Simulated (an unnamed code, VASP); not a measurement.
## One calculation of MoS2, two programs

```
Mo S
1.0
     3.02606    0.00000    0.00000
    -1.51303    2.62064    0.00000
     0.00000    0.00000   14.52446
Mo S
2 4
Direct
  0.33333 0.66667 0.25000
  0.66667 0.33333 0.75000
  0.33333 0.66667 0.62599
  0.66667 0.33333 0.12599
  0.33333 0.66667 0.87401
  0.66667 0.33333 0.37401
```

Alike in both runs: task single point; functional PBEsol; k mesh 12 × 12 × 4; no spin polarisation.

```csv
,VASP,unnamed code
version,VASP 6.6.1,unnamed code
potentials or method,"VASP PAW PBE potentials, release 64 (Mo_sv, S)","scalar-relativistic, plane waves, PAW"
plane-wave cutoff (eV),520,420
occupations,"methfessel-paxton of order 1, width 0.107 eV","cold, width 0.2 eV"
valence electrons in the cell,52,52
```

|  | VASP | unnamed code | unnamed code less VASP |
| --- | --- | --- | --- |
| pressure (GPa) | -9.7 | -9.7 | -0.03 |
| traceless stress, the component that is largest in VASP (GPa) | -20.98 | -20.86 | +0.115 |
| rms of the force components (eV/Å) | 1.409 | 1.408 | -0.0015 |

VASP's potentials were made for PBE, not for PBEsol. Atom by atom the forces differ by 0.002 eV/Å (rms over components).

How long it took:

- unnamed code: 6.5 s of wall time on 2 threads of an AMD EPYC 7R43 (Zen 3), started by `dft run input.yaml --threads 2 --pin off --max-ram 4096MiB --backend cpu --events-out ev --progress --plain --runs-dir out`.

Each time is that of a single run on a shared host, so it is rough. A run may also have computed things that aren't shown. The unnamed code was a development build.
